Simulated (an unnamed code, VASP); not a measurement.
## Si: VASP beside the unnamed code

INCAR

```
PREC = Accurate
ENCUT = 520
EDIFF = 1E-7
ISMEAR = -1
SIGMA = 0.1
LREAL = F
LASPH = T
NELM = 150
ALGO = Normal
ISIF = 2
LWAVE = F
LCHARG = F
MAGMOM = 0 0 0
LORBIT = 11
LSORBIT = T
GGA_COMPAT = F
LORBMOM = T
NBANDS = 15
```

KPOINTS

```
Automatic mesh
0
Gamma
  13 13 13
```

The input POSCAR:

```
Si
1.0
    2.4995034893      0.0000000000      0.0000000000
    0.0000000000      2.4995034893      0.0000000000
    0.0000000000      0.0000000000      2.4995034893
Si
1
Direct
    0.0000000000      0.0000000000      0.0000000000
```

Input for the unnamed code:

```yaml
crystal:
  lattice:
    - [2.4995034893, 0.0, 0.0]
    - [0.0, 2.4995034893, 0.0]
    - [0.0, 0.0, 2.4995034893]
  atoms:
    - { symbol: Si, position: [0.0, 0.0, 0.0] }
hamiltonian:
  xc: lda
  pseudopotentials:
    kind: paw_fr
    paw:
      Si: "pseudopotentials/Si.paw"
basis:
  ecutwfc: 420
  fft_grid_basis: typed
kpoints:
  mp_grid: { grid: [13, 13, 13], shift: [0, 0, 0] }
magnetization:
  noncollinear: true
  spin_orbit: true
scf:
  occupations: { method: fermi_dirac, width: 0.1 }
output:
  write_density: true
  write_potential: true
  elf: true
  volumetric_format: npy
```

Alike in both runs: task single point; functional LDA; k mesh 13 × 13 × 13; occupations fermi-dirac, width 0.1 eV; non-collinear spin, spin-orbit coupling.

|  | VASP | unnamed code |
| --- | --- | --- |
| version | VASP 6.6.1 | unnamed code |
| potentials or method | VASP PAW LDA potentials, release 64 (Si), cutoff 520 eV | plane waves (420 eV) with PAW, fully relativistic with spin-orbit coupling |
| valence electrons in the cell | 4 | 4 |

|  | VASP | unnamed code | unnamed code less VASP |
| --- | --- | --- | --- |
| net moment per atom (μB) | 0.00 | 0.00 | 0.000 |

LDA's correlation is that of Perdew and Zunger in VASP and of Perdew and Wang (1992) in the unnamed code.
